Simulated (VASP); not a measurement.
A run of VASP 6.6.1:

Contents of INCAR:

```
SYSTEM = Be16H
PREC = Accurate
ENCUT = 520
EDIFF = 1E-7
ISMEAR = -1
SIGMA = 0.05
LREAL = Auto
LASPH = .TRUE.
NELM = 100
ALGO = Normal
ISIF = 2
LWAVE = .FALSE.
LCHARG = .FALSE.
GGA = PE
IVDW = 12
NBANDS = 30
```

KPOINTS

```
Automatic mesh
0
G
  4 4 3
  0 0 0
```

POSCAR

```
Be16H
1.0
   -2.2900000000     -3.9663960000      0.0000000000
    3.4350000000     -1.9831980000      0.0000000000
    0.0000000000      0.0000000000      7.1768600000
Be H
16 1
Direct
    0.7493820464      0.4991239343      0.0002509346
    0.5012653611      0.3293335841      0.2489770514
    0.7420062575      0.4962076385      0.5039743768
    0.5011529799      0.3300714020      0.7528780440
    0.5010886567      0.0043838064     -0.0026399218
    0.2602114323      0.8387353080      0.2462353385
    0.5013138999      0.0050398286      0.5013898379
    0.2528689236      0.8350649421      0.7500638411
    0.2529892535      0.4993648177      0.0002615431
    0.0010720885      0.3255434004      0.2460301019
    0.2604008396      0.4957580206      0.5040606465
    0.0011249940      0.3391460742      0.7530220189
    0.0010755008     -0.0046538495     -0.0028948111
    0.7419453891      0.8383431521      0.2462735278
    0.0010417284      0.0086683562      0.5040594462
    0.7494122613      0.8352305194      0.7500380569
    0.0022406872      0.6671384648      0.3748197674
```

Potentials or basis: VASP PAW PBE potentials, release 64 (Be, H).

Run with:

```sh
$ cat potpaw_PBE.64/Be/POTCAR potpaw_PBE.64/H/POTCAR > POTCAR
$ mpirun -np 1 vasp_std > vasp.out
```

Hardware: 1 thread of Intel Xeon 8481C (shared host).

Q: How long does it take, and how much memory?

A: It took 110 s on 1 thread of Intel Xeon 8481C, with other jobs on the host, peak memory 0.26 GiB. Counts: scf iterations 14, k points 26.
